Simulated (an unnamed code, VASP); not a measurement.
## Two plane-wave programs on TeW

```
Te W
1.0
     3.27490    0.00000    0.00000
    -1.63745    2.83614    0.00000
     0.00000    0.00000    9.23154
Te W
2 2
Direct
  0.33333 0.66667 0.04400
  0.66667 0.33333 0.54400
  0.33333 0.66667 0.34100
  0.66667 0.33333 0.84100
```

Change from the starting cell: species swapped into the ZnS type (P6_3mc, No. 186).

Alike in both runs: functional PBE; k mesh 5 × 5 × 3; occupations gaussian, width 0.2 eV; no spin polarisation.

The unnamed code relaxed the structure, and its values are those at the end. VASP's run is a single point on that final structure, the one shown.

```csv
,VASP,unnamed code
version,VASP 6.6.1,unnamed code
potentials or method,"VASP PAW PBE potentials, release 64 (Te, W_sv)","scalar-relativistic, plane waves, PAW"
plane-wave cutoff (eV),500,420
valence electrons in the cell,40,60
```

```csv
,VASP,unnamed code,unnamed code less VASP
gap on the k mesh at the Fermi level (eV),0.20,0.20,+0.001
least direct gap on the mesh (eV),0.21,0.21,+0.001
pressure (GPa),0.0,0.0,+0.02
```

VASP's potentials hold 40 valence electrons a cell and the unnamed code's 60, so a difference there can come from the potentials and not from the codes.

The k mesh is coarse, so the values compare programs but aren't converged. Neither program's run includes spin-orbit coupling.

How long it took:

|  | unnamed code | VASP |
| --- | --- | --- |
| wall time | 32 s | not given |
| run on | 1 thread | 1 core |
| processor | Intel Xeon 6975P-C (Granite Rapids) | AMD EPYC 7R13 (Zen 3) |
| launch command | `dft run input.yaml --threads 1 --pin off --max-ram 2560MiB --backend cpu --events-out ev --progress --plain --runs-dir out` | `mpirun -np 1 vasp_std > vasp.out` |

Each time is that of a single run on a host shared with other jobs, which can slow it. The unnamed code's time covers its whole relaxation, of 16 steps. The unnamed code was a development build.
